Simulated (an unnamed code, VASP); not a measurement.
**Mo in VASP and in the unnamed code**

The input INCAR:

```
SYSTEM = Mo
PREC = Accurate
ENCUT = 520
EDIFF = 1E-6
ISMEAR = -1
SIGMA = 0.1
LREAL = .FALSE.
LASPH = .TRUE.
NELM = 60
ALGO = Normal
ISIF = 2
LWAVE = .FALSE.
LCHARG = .FALSE.
GGA = RE
NBANDS = 28
```

KPOINTS

```
Automatic mesh
0
G
  9 9 14
  0 0 0
```

Contents of POSCAR:

```
Mo
1.0
    4.5557479700      0.0000000000      0.0000000000
   -2.2778739850      3.9453934753      0.0000000000
    0.0000000000      0.0000000000      2.5011630389
Mo
3
Direct
    0.0000000000      1.0000000000      0.0000000000
    0.3333333333      0.6666666667      0.5000000000
    0.6666666667      0.3333333333      0.5000000000
```

Input for the unnamed code:

```yaml
crystal:
  lattice:
    - [4.55574797, 0.0, 0.0]
    - [-2.277873985, 3.9453934753, 0.0]
    - [0.0, 0.0, 2.5011630389]
  atoms:
    - { symbol: Mo, position: [0.0, 1.0, 0.0] }
    - { symbol: Mo, position: [0.3333333333, 0.6666666667, 0.5] }
    - { symbol: Mo, position: [0.6666666667, 0.3333333333, 0.5] }
hamiltonian:
  xc: revpbe
  pseudopotentials:
    kind: paw
    paw:
      Mo: "pseudopotentials/Mo.paw"
basis:
  ecutwfc: 420
  fft_grid_basis: typed
kpoints:
  mp_grid: { grid: [9, 9, 14], shift: [0, 0, 0] }
magnetization:
  spin_polarized: false
scf:
  occupations: { method: fermi_dirac, width: 0.1 }
  lower_state_search: "off"
output:
  stress: true
```

Alike in both runs: task single point; functional revPBE; k mesh 9 × 9 × 14; occupations fermi-dirac, width 0.1 eV; no spin polarisation.

|  | VASP | unnamed code |
| --- | --- | --- |
| version | VASP 6.6.1 | unnamed code |
| potentials or method | VASP PAW PBE potentials, release 64 (Mo_sv) | plane waves (420 eV) with PAW, scalar-relativistic |
| plane-wave cutoff (eV) | 520 | 420 |
| valence electrons in the cell | 42 | 42 |

The unnamed code gave:

- pressure (GPa): 22.9
- traceless stress, the component that is largest in VASP (GPa): 0.97

Problem. Estimate VASP's values.

Solution. Pressure (GPa): 23.6; traceless stress, the component that is largest in VASP (GPa): 1.17.

VASP's potentials were made for PBE, not for revPBE. The functional is the same, so the differences come from potentials, cutoffs and numerics.
